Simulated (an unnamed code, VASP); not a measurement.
**Ge in VASP and in the unnamed code**

Contents of POSCAR:

```
Ge
1.0
    0.0000000000      2.8289100000      2.8289100000
    2.8289100000      0.0000000000      2.8289100000
    2.8289100000      2.8289100000      0.0000000000
Ge
2
Direct
    0.5000000000      0.5000000000      0.5000000000
    0.7500000000      0.7500000000      0.7500000000
```

INCAR.step1

```
PREC     = Accurate       # precision mode
ENCUT    = 600            # plane-wave cutoff, eV
ISMEAR   = -1             # smearing method
SIGMA    = 0.1            # smearing width, eV
LREAL    = F              # projectors in reciprocal space
LASPH    = T              # aspherical terms in the spheres
NELM     = 60             # most SCF steps
GGA      = PE             # functional
ALGO     = Normal         # electronic algorithm
EDIFF    = 1E-4           # SCF threshold, eV
LWAVE    = T              # write WAVECAR
LCHARG   = F              # write CHGCAR
```

File INCAR.step2:

```
PREC     = Accurate       # precision mode
ENCUT    = 600            # plane-wave cutoff, eV
EDIFF    = 1E-6           # SCF threshold, eV
ISMEAR   = -1             # smearing method
SIGMA    = 0.1            # smearing width, eV
LREAL    = F              # projectors in reciprocal space
LASPH    = T              # aspherical terms in the spheres
NELM     = 60             # most SCF steps
ALGO     = Normal         # electronic algorithm
ISIF     = 3              # what is computed and relaxed
LWAVE    = F              # write WAVECAR
LCHARG   = F              # write CHGCAR
METAGGA  = R2SCAN         # meta-GGA
LMIXTAU  = T            
IBRION   = 2              # ionic algorithm
NSW      = 100            # ionic steps
EDIFFG   = -0.002         # ionic threshold
ISTART   = 1
```

The input KPOINTS:

```
Automatic mesh
0
Gamma
  14 14 14
```

Input for the unnamed code:

```yaml
crystal:
  lattice:
    - [0.0, 2.82891, 2.82891]
    - [2.82891, 0.0, 2.82891]
    - [2.82891, 2.82891, 0.0]
  atoms:
    - { symbol: Ge, position: [0.5, 0.5, 0.5] }
    - { symbol: Ge, position: [0.75, 0.75, 0.75] }
kpoints:
  mp_grid: { grid: [14, 14, 14] }
scf:
  occupations: { method: fermi_dirac, width: 0.1 }
hamiltonian:
  xc: r2scan
  pseudopotentials: { kind: paw }
relax:
  f_tol: 0.002
  max_steps: 80
  cell: {}
output:
  forces: true
  stress: true
```

Alike in both runs: task relaxation of cell and atoms; functional r2SCAN; k mesh 14 × 14 × 14; occupations fermi-dirac, width 0.1 eV; no spin polarisation.

```csv
,VASP,unnamed code
version,VASP 6.6.1,unnamed code
potentials or method,"VASP PAW PBE potentials, release 64 (Ge_d)","PAW with the unnamed code's default frozen-core files, scalar-relativistic"
plane-wave cutoff (eV),600,500
valence electrons in the cell,28,28
```

```csv
,VASP,unnamed code,unnamed code less VASP
relaxed volume (Å³/atom),22.89,22.85,-0.035
relaxed length of the cell vector where the two differ most in proportion (Å),4.015,4.013,-0.0020
```

VASP's potentials were made for PBE, not for r2SCAN.

Run times:

- unnamed code: 31 s of wall time on 1 thread of an Arm Neoverse V1, started by `dft run input.yaml --threads 1 --pin off --max-ram 2560MiB --backend cpu --events-out ev --progress --plain --runs-dir out`.

Each run was timed once on a host shared with other jobs, which can slow it. The unnamed code's time covers its whole relaxation, of 4 steps. The unnamed code was a development build.
